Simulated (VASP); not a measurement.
# Bi2Te3 (R-3m) in VASP: single point with PBE

Aim: the single point of Bi2Te3 with PBE.

Program: VASP 6.6.1. These are calculated values, not measurements. Logs are shortened: lines on timing, memory, paths and dates and some standing lists are left out, and cuts for length are marked.

**Measured values to compare with.**

From “Vacancy and Antisite-Induced Ferromagnetism in Liquid-Phase Exfoliated Bi2Te3”, 2024, arxiv:2412.10539, for a bulk crystal of Bi2Te3: band gap 0.17 eV.

How close the calculation comes is told below.

**1. The cell of the first run**

The structure is trigonal, space group R-3m (No. 166). The conventional cell has a = 4.469 Å, b = 4.469 Å, c = 29.570 Å, α = 90.00°, β = 90.00°, γ = 120.00°. Bi (site symmetry 3m) has 3 Te at 3.14 Å and 3 Bi at 3.42 Å within 4.1 Å. Within 4.6 Å of Te (site symmetry -3m) lie 12 Te at 3.27 to 4.47 Å and 6 Bi at 4.60 Å. Te (site symmetry 3m) has 3 Bi at 3.14 Å and 3 Te at 3.27 Å within 4.1 Å.

**2. Single point, PBE**

The input, INCAR:

```
SYSTEM = Bi2Te3
PREC = Accurate
ENCUT = 520
EDIFF = 1E-6
ISMEAR = 0
SIGMA = 0.1
LREAL = .False.
LASPH = .True.
NELM = 60
ALGO = Normal
ISIF = 2
LWAVE = .False.
LCHARG = .False.
GGA = PE
NBANDS = 32
```

The input, KPOINTS:

```
Automatic mesh
0
Gamma
  9 9 9
  0 0 0
```

The input, POSCAR:

```
Bi2Te3
1.0
    2.2344065589      1.2900352282      9.8566645428
   -2.2344065589      1.2900352282      9.8566645428
    0.0000000000     -2.5800704565      9.8566645428
Bi Te
2 3
Direct
    0.8096681888      0.8096681888      0.8096681888
    0.4003317521      0.4003317521      0.4003317521
    0.6050004740      0.6050004740      0.6050004740
    0.2035891296      0.2035891296      0.2035891296
    0.0064104555      0.0064104555      0.0064104555
```

Potentials or basis: VASP PAW PBE potentials, release 64 (Bi_d, Te).

On the command line:

```sh
$ cat potpaw_PBE.64/Bi_d/POTCAR potpaw_PBE.64/Te/POTCAR > POTCAR
$ mpirun -np 1 vasp_std > vasp.out
```

OUTCAR:

```text
SYSTEM = Bi2Te3
   PREC = Accurate
   ENCUT = 520
   EDIFF = 1E-6
   ISMEAR = 0
   LREAL = .False.
   LASPH = .True.
   NELM = 60
   ISIF = 2
   GGA = PE

 ion  position               nearest neighbor table
   1  0.810  0.810  0.810-   4 3.14   4 3.14   4 3.14   2 3.42   2 3.42   2 3.42
   2  0.400  0.400  0.400-   5 3.14   5 3.14   5 3.14   1 3.42   1 3.42   1 3.42
   3  0.605  0.605  0.605-   5 3.27   5 3.27   5 3.27   4 3.27   4 3.27   4 3.27
   4  0.204  0.204  0.204-   1 3.14   1 3.14   1 3.14   3 3.27   3 3.27   3 3.27
   5  0.006  0.006  0.006-   2 3.14   2 3.14   2 3.14   3 3.27   3 3.27   3 3.27

  LATTYP: Found a trigonal (rhomboedric) cell.
 ALAT       =    10.1887486705
 COS(alpha) =     0.9038138168

  Lattice vectors:

 A1 = (   2.2344065589,   1.2900352282,   9.8566645428)
 A2 = (  -2.2344065589,   1.2900352282,   9.8566645428)
 A3 = (   0.0000000000,  -2.5800704565,   9.8566645428)

Analysis of symmetry for initial positions (statically):
=====================================================================
 Subroutine PRICEL returns:
 Original cell was already a primitive cell.

 Routine SETGRP: Setting up the symmetry group for a
 trigonal (rhombohedral) supercell.

 Subroutine GETGRP returns: Found 12 space group operations
 (whereof  6 operations were pure point group operations)
 out of a pool of 12 trial point group operations.

The static configuration has the point symmetry C_3v.
 The point group associated with its full space group is D_3d.

Analysis of symmetry for dynamics (positions and initial velocities):
=====================================================================
 Subroutine PRICEL returns:
 Original cell was already a primitive cell.

 Routine SETGRP: Setting up the symmetry group for a
 trigonal (rhombohedral) supercell.

 Subroutine GETGRP returns: Found 12 space group operations
 (whereof  6 operations were pure point group operations)
 out of a pool of 12 trial point group operations.

The dynamic configuration has the point symmetry C_3v.
 The point group associated with its full space group is D_3d.

 Subroutine INISYM returns: Found 12 space group operations
 (whereof  6 operations are pure point group operations),
 and found     1 'primitive' translations

----------------------------------------------------------------------------------------

                                     Primitive cell

  volume of cell :     170.4688

  direct lattice vectors                    reciprocal lattice vectors
     2.234406559  1.290035228  9.856664543     0.223773063  0.129195438  0.033818066
    -2.234406559  1.290035228  9.856664543    -0.223773063  0.129195438  0.033818066
     0.000000000 -2.580070457  9.856664543     0.000000000 -0.258390876  0.033818066

  length of vectors
    10.188748670 10.188748670 10.188748670     0.260594525  0.260594525  0.260594525

  position of ions in fractional coordinates (direct lattice)
     0.809668189  0.809668189  0.809668189
     0.400331752  0.400331752  0.400331752
     0.605000474  0.605000474  0.605000474
     0.203589130  0.203589130  0.203589130
     0.006410456  0.006410456  0.006410456

  ion indices of the primitive-cell ions
   primitive index   ion index
                 1           1
                 2           2
                 3           3
                 4           4
                 5           5

----------------------------------------------------------------------------------------

 KPOINTS: Automatic mesh

Automatic generation of k-mesh.
 Grid dimensions read from file:
 generate k-points for:    9    9    9

 Generating k-lattice:

  Cartesian coordinates                     Fractional coordinates (reciprocal lattice)
     0.024863674  0.014355049  0.003757563     0.111111111  0.000000000 -0.000000000
    -0.024863674  0.014355049  0.003757563     0.000000000  0.111111111 -0.000000000
     0.000000000 -0.028710097  0.003757563    -0.000000000 -0.000000000  0.111111111

  Length of vectors
     0.028954947  0.028954947  0.028954947

  Shift w.r.t. Gamma in fractional coordinates (k-lattice)
     0.000000000  0.000000000  0.000000000

 Subroutine IBZKPT returns following result:
 ===========================================

 Found     85 irreducible k-points:

 Following reciprocal coordinates:
            Coordinates               Weight
  0.000000  0.000000  0.000000      1.000000
  0.111111 -0.000000  0.000000      6.000000
  0.222222  0.000000 -0.000000      6.000000
  0.333333 -0.000000 -0.000000      6.000000
  0.444444  0.000000 -0.000000      6.000000
  0.111111  0.111111  0.000000      6.000000
[... 16 lines left out ...]
 -0.333333  0.333333  0.000000      6.000000
  0.444444  0.444444 -0.000000      6.000000
 [... further k-points ...]
   k-points           NKPTS =     85   k-points in BZ     NKDIM =     85   number of bands    NBANDS=     32
   number of dos      NEDOS =    301   number of ions     NIONS =      5
   total plane-waves  NPLWV = 512000
   dimension x,y,z NGX =    80 NGY =   80 NGZ =   80
   dimension x,y,z NGXF=   160 NGYF=  160 NGZF=  160
   ions per type =               2   3
   NGX,Y,Z   is equivalent  to a cutoff of  13.05, 13.05, 13.05 a.u.
   NGXF,Y,Z  is equivalent  to a cutoff of  26.11, 26.11, 26.11 a.u.
 SYSTEM =  Bi2Te3
   PREC   = accura    normal or accurate (medium, high low for compatibility)
   ISTART =      0    job   : 0-new  1-cont  2-samecut
   ICHARG =      2    charge: 1-file 2-atom 10-const
   ISPIN  =      1    spin polarized calculation?
   LNONCOLLINEAR =      F non collinear calculations
   LSORBIT =      F    spin-orbit coupling
   LASPH  =      T    aspherical Exc in radial PAW
   ENCUT  =  520.0 eV  38.22 Ry    6.18 a.u.  18.94 18.94 18.94*2*pi/ulx,y,z
   NELM   =     60;   NELMIN=  2; NELMDL= -5     # of ELM steps
   EDIFF  = 0.1E-05   stopping-criterion for ELM
   LREAL  =      F    real-space projection
   EDIFFG = 0.1E-04   stopping-criterion for IOM
   NSW    =      0    number of steps for IOM
   IBRION =     -1    ionic relax: 0-MD 1-quasi-New 2-CG
   NFREE  =      0    steps in history (QN), initial steepest desc. (CG)
   ISIF   =      2    stress and relaxation
   ISYM   =      2    0-nonsym 1-usesym 2-fastsym
   POTIM  = 0.5000    time-step for ionic-motion
   TEBEG  =    0.0;   TEEND  =   0.0 temperature during run
   PSTRESS=    0.0 pullay stress
   NELECT =      48.0000    total number of electrons
   NUPDOWN=      -1.0000    fix difference up-down
   EMIN   =  10.00;   EMAX   =-10.00  energy-range for DOS
   EFERMI =   0.00;   METHOD = LEGACY
   ISMEAR =     0;   SIGMA  =   0.10  broadening in eV -4-tet -1-fermi 0-gaus
   EFERMI_NEDOS =   21; number of points for ismear=-14 and -15
   IALGO  =     38    algorithm
   IMIX   =      4    mixing-type and parameters
     AMIX     =   0.40;   BMIX     =  1.00
     AMIX_MAG =   1.60;   BMIX_MAG =  1.00
  volume/ion in A,a.u.               =      34.09       230.08
  Fermi-wavevector in a.u.,A,eV,Ry     =   1.073018  2.027710 15.665301  1.151367
  Thomas-Fermi vector in A             =   2.208805
   LORBIT       =      0    0 simple, 1 ext, 2 COOP (PROOUT), +10 PAW based schemes
   GGA     = PE    functional components
   LHFCALC =     F    Hartree Fock is set to
   AEXX    =    0.0000 exact exchange contribution
   IVDW    =     0    specifies the selected vdW correction
   LEPSILON=     F    determine dielectric tensor
   LRPA    =     F    only Hartree local field effects (RPA)
 non-spin polarized calculation
 Gauss-broadening in eV      SIGMA  =   0.10
  energy-cutoff  :      520.00
  volume of cell :      170.47
 maximum number of plane-waves:      4629
 NGX is ok and might be reduce to    80

 number of electron      48.0000001 magnetization

 Free energy of the ion-electron system (eV)
  ---------------------------------------------------
  ext. energy  EPLUGINS =         0.00000000
  ---------------------------------------------------
  free energy    TOTEN  =       -17.15222674 eV

  energy without entropy =      -17.14526832  energy(sigma->0) =      -17.14874753

 E-fermi :   6.2689     XC(G=0):  -9.3459

 val. band max:        6.2419004530   @ k =  -0.2222   0.2222   0.0000
 cond. band min:       6.3212912837   @ k =  -0.1111   0.1111   0.0000
 fundamental gap:      0.0793908307
 Fermi energy:         6.2689259799

 k-point     1 :       0.0000    0.0000    0.0000
  band No.  band energies     occupation
      1     -16.7085      2.00000
      2     -16.7085      2.00000
      3     -16.6593      2.00000
      4     -16.6593      2.00000
      5     -16.6567      2.00000
      6     -16.6120      2.00000
[... 24 lines left out ...]
     31      10.7824      0.00000
     32      11.0917      0.00000

 k-point     2 :       0.1111   -0.0000    0.0000
  band No.  band energies     occupation
      1     -16.7079      2.00000
      2     -16.7065      2.00000
      3     -16.6596      2.00000
      4     -16.6569      2.00000
      5     -16.6541      2.00000
      6     -16.6128      2.00000
[... 24 lines left out ...]
     31      10.4248      0.00000
     32      10.9539      0.00000

 k-point     3 :       0.2222    0.0000   -0.0000
  band No.  band energies     occupation
      1     -16.7065      2.00000
      2     -16.7005      2.00000
      3     -16.6610      2.00000
      4     -16.6506      2.00000
      5     -16.6462      2.00000
      6     -16.6165      2.00000
[... 24 lines left out ...]
     31       9.7945      0.00000
     32      11.3929      0.00000

 k-point     4 :       0.3333   -0.0000   -0.0000
  band No.  band energies     occupation
      1     -16.7051      2.00000
      2     -16.6910      2.00000
      3     -16.6621      2.00000
      4     -16.6418      2.00000
      5     -16.6362      2.00000
      6     -16.6266      2.00000
[... 24 lines left out ...]
     31      10.2269      0.00000
     32      10.9801      0.00000

 k-point     5 :       0.4444    0.0000   -0.0000
  band No.  band energies     occupation
      1     -16.7043      2.00000
      2     -16.6817      2.00000
      3     -16.6610      2.00000
      4     -16.6424      2.00000
      5     -16.6331      2.00000
      6     -16.6237      2.00000
[... 584 lines left out ...]
     31      10.1527      0.00000
     32      11.8592      0.00000

 k-point    22 :      -0.4444    0.3333    0.0000
  band No.  band energies     occupation
      1     -16.7092      2.00000
      2     -16.6697      2.00000
      3     -16.6538      2.00000
      4     -16.6450      2.00000
      5     -16.6391      2.00000
      6     -16.6259      2.00000
[... 24 lines left out ...]
     31      10.6239      0.00000
     32      12.0104      0.00000

 k-point    23 :      -0.3333    0.3333    0.0000
  band No.  band energies     occupation
      1     -16.7105      2.00000
      2     -16.6569      2.00000
      3     -16.6568      2.00000
      4     -16.6484      2.00000
      5     -16.6343      2.00000
      6     -16.6342      2.00000
[... 24 lines left out ...]
     31      11.6670      0.00000
     32      11.8818      0.00000

 k-point    24 :       0.4444    0.4444   -0.0000
  band No.  band energies     occupation
      1     -16.7043      2.00000
      2     -16.6818      2.00000
      3     -16.6610      2.00000
      4     -16.6424      2.00000
      5     -16.6331      2.00000
      6     -16.6237      2.00000
[... 24 lines left out ...]
     31      10.8070      0.00000
     32      11.9082      0.00000

 [... further k-points ...]
[... 5 lines left out ...]
  --------------------------------------------------------------------------------------
  -------------------------------------------------------------------------------------
  Total       -0.0538305     -0.0538305     -0.0497686      0.0000000      0.0000000      0.0000000
  in kB       -0.5059338     -0.5059338     -0.4677577      0.0000000      0.0000000      0.0000000
  external PRESSURE =      -0.4932084 kB  Pullay stress =       0.0000000 kB

 VOLUME and BASIS-vectors are now :
 -----------------------------------------------------------------------------
  energy-cutoff  :      520.00
  volume of cell :      170.47
      direct lattice vectors                 reciprocal lattice vectors
     2.234406559  1.290035228  9.856664543     0.223773063  0.129195438  0.033818066
    -2.234406559  1.290035228  9.856664543    -0.223773063  0.129195438  0.033818066
     0.000000000 -2.580070457  9.856664543     0.000000000 -0.258390876  0.033818066

 POSITION                                       TOTAL-FORCE (eV/Angst)
 -----------------------------------------------------------------------------------
      0.00000     -0.00000     23.94188         0.000000      0.000000     -0.000836
      0.00000     -0.00000     11.83781         0.000000     -0.000000      0.000836
      0.00000     -0.00000     17.88986         0.000000      0.000000      0.000000
      0.00000     -0.00000      6.02013         0.000000     -0.000000      0.007300
      0.00000     -0.00000      0.18956         0.000000      0.000000     -0.007300
 -----------------------------------------------------------------------------------
    total drift:                               -0.000000     -0.000000     -0.000414

  FREE ENERGIE OF THE ION-ELECTRON SYSTEM (eV)
  ---------------------------------------------------
  free  energy   TOTEN  =       -17.1522267408 eV

  energy  without entropy=      -17.1452683222  energy(sigma->0) =      -17.14874753
```

Run time: 51 min. Hardware: 1 thread of Intel Xeon 8259CL, shared host; peak memory 1.1 GiB.

Results:

```
Free energy            : -17.1522 eV
Pressure               : 0.0 GPa
Largest force          : 0.007 eV/Å
Band gap on the k mesh : zero (bands 24 and 25 overlap by 0.02 eV)
```

Forces in eV/Å, atoms in the order of the input:
```
Bi   0.000  0.000 -0.001
Bi   0.000  0.000  0.001
Te   0.000  0.000  0.000
Te   0.000  0.000  0.007
Te   0.000  0.000 -0.007
```

Levels at points of the mesh, in eV from the Fermi level:
```csv
k point,band 20,band 21,band 22,band 23,band 24,band 25,band 26,band 27,band 28,band 29
"(0.00, 0.00, 0.00)",-2.03,-2.00,-0.57,-0.57,-0.53,-0.04,0.13,0.13,2.07,2.07
```

Caveat: spin-orbit coupling is left out, which moves the levels of the heavy elements.

**3. Comparison with measurements**

Step 2. A measured gap of Bi2Te3 is 0.17 eV (quoted in “Vacancy and Antisite-Induced Ferromagnetism in Liquid-Phase Exfoliated Bi2Te3”, 2024, arxiv:2412.10539); the calculated 0.00 eV misses it by -0.17 eV. Spin-orbit coupling on Bi, Te is left out. The value is that of PBE on a finite k mesh, which can miss the band edges, without temperature or zero-point motion. Semilocal functionals fall short of measured gaps as a rule.

The gap in the log of VASP goes by the Fermi energy; the results here count the filled bands.